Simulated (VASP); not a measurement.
## MnS: single point with PBE

The system is MnS.

```
Mn S
1.0
     0.00000    2.29510    2.29510
     2.29510    0.00000    2.29510
     2.29510    2.29510    0.00000
Mn S
1 1
Direct
  0.00000 0.00000 0.00000
  0.50000 0.50000 0.50000
```

```
Program                : VASP 6.6.1
Task                   : single point
Functional             : PBE
Potentials or basis    : VASP PAW PBE potentials, release 64 (Mn_pv, S)
Cutoff                 : 500 eV
k mesh                 : 16 × 16 × 16
Occupations            : gaussian, width 0.1 eV
Spin                   : no spin polarisation
Dipole correction      : no
Further INCAR settings : ALGO = Normal; EDIFF = 1e-06; NBANDS = 16
```

The pressure is 11.9 GPa. The band gap on the k mesh is zero (an odd number of electrons rules out a gap without spin polarisation).

Levels at points of the mesh, in eV from the Fermi level:
```
           k point  band 5  band 6  band 7  band 8  band 9  band 10  band 11  band 12  band 13  band 14
(0.00, 0.00, 0.00)   -1.91   -1.91   -1.91   -1.76   -1.76    -1.76    -1.71    -1.71     6.28    10.71
(0.50, 0.00, 0.00)   -9.01   -5.33   -5.33   -0.37   -0.37     0.18     3.70     3.71     3.71     6.58
(0.50, 0.50, 0.00)   -7.70   -4.13   -4.13   -3.50   -1.04     0.00     0.00     0.76     3.31     7.69
```

Wall time 29 s on 1 thread of Intel(R) Xeon(R) Processor (Emerald Rapids), with other jobs on the host, peak memory 0.17 GiB.

Caveat: the cell stands under pressure; an odd number of electrons without spin polarisation forces a metal; a magnetic or distorted state may lie lower; the run has no spin polarisation; semilocal functionals often make such compounds metallic where correlation or magnetic order opens a gap, which also shifts bond lengths. With open d or f shells a metallic result of PBE can be an artefact of self-interaction; +U or a hybrid may open a gap.
